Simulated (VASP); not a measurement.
## HfSeS: single point with PBE+D3(BJ)

HfSeS, a slab with vacuum:

```
Hf S Se
1.0
     3.57680    0.00000    0.00000
    -1.78840    3.09760    0.00000
     0.00000    0.00000   32.00000
Hf S Se
1 1 1
Direct
  0.00000 0.00000 0.50241
  0.33333 0.66667 0.54956
  0.33333 0.66667 0.44802
```

```yaml
Program: VASP 6.6.1
Task: single point
Functional: PBE
Dispersion: D3(BJ)
Potentials_or_basis: VASP PAW PBE potentials, release 64 (Hf_pv, S, Se)
Cutoff: 400 eV
k_mesh: 9 × 9 × 1
Occupations: gaussian, width 0.02 eV
Spin: no spin polarisation
```

- Largest force: 0.051 eV/Å
- Band gap on the k mesh: 0.93 eV (least direct gap 1.27 eV)
- Dispersion energy per atom: -0.249 eV

Forces on the atoms (eV/Å):
```
Hf   0.000  0.000  0.012
S    0.000  0.000 -0.051
Se   0.000  0.000  0.040
```

Levels at points of the mesh, in eV from the valence-band top:
| k point | band 9 | band 10 | band 11 | band 12 | band 13 | band 14 |
| --- | --- | --- | --- | --- | --- | --- |
| (0.00, 0.00, 0.00) | -0.50 | 0.00 | 0.00 | 2.52 | 4.14 | 4.14 |

Run time: 91 s on 1 thread of Intel(R) Xeon(R) Processor (Emerald Rapids), on a shared host, peak memory 0.35 GiB.

Caveat: spin-orbit coupling is left out, which moves the levels of the heavy elements.
